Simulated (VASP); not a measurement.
Write the native input for VASP 6.6.1 that does the following.

| Item | Value |
| --- | --- |
| Task | single point |
| Functional | PBE |
| Potentials or basis | VASP PAW PBE potentials, release 64 (Te, O) |
| Cutoff | 600 eV |
| k mesh | 4 × 4 × 4 |
| Occupations | gaussian, width 0.2 eV |
| Spin | no spin polarisation |
| Dipole correction | no |
| Further INCAR settings | ALGO = Normal; EDIFF = 1e-06; NBANDS = 27 |

The structure of TeO5 lies in POSCAR:

```
TeO5
1.0
    0.0000000000      3.0709461883      3.0709461883
    3.0709461883      0.0000000000      3.0709461883
    3.0709461883      3.0709461883      0.0000000000
Te O
1 5
Direct
    0.0000000000      0.0000000000      0.0000000000
    0.2500000000      0.2500000000      0.2500000000
    0.1258543057      0.6247152314      0.6247152314
    0.6247152314      0.6247152314      0.6247152314
    0.6247152314      0.6247152314      0.1258543057
    0.6247152314      0.1258543057      0.6247152314
```

The cell was generated, and may not be a known phase.

One way to write it, as run:

INCAR

```
SYSTEM = TeO5
ALGO = Normal
EDIFF = 1E-6
ENCUT = 600
GGA = PE
GGA_COMPAT = .FALSE.
ISIF = 2
ISMEAR = 0
LASPH = .TRUE.
LCHARG = .FALSE.
LREAL = .FALSE.
LWAVE = .FALSE.
NBANDS = 27
NELM = 120
PREC = Accurate
SIGMA = 0.2
```

KPOINTS

```
k-points
0
G
  4 4 4
  0 0 0
```

Potentials or basis: VASP PAW PBE potentials, release 64 (Te, O).

Run with:

```console
$ cat potpaw_PBE.64/Te/POTCAR potpaw_PBE.64/O/POTCAR > POTCAR
$ mpirun -np 1 vasp_std > vasp.out
```

It gave:

| Quantity | Value |
| --- | --- |
| Pressure | -0.8 GPa |
| Band gap on the k mesh | zero (bands 18 and 19 overlap by 0.53 eV) |

Caveat: the k points lie up to 0.44 Å⁻¹ apart, too coarse for converged energies and pressures of a metal; spin-orbit coupling is left out, which moves the levels of the heavy elements.

It took 26 s on 1 thread of Intel(R) Xeon(R) Processor (Emerald Rapids) (shared host), peak memory 0.2 GiB.
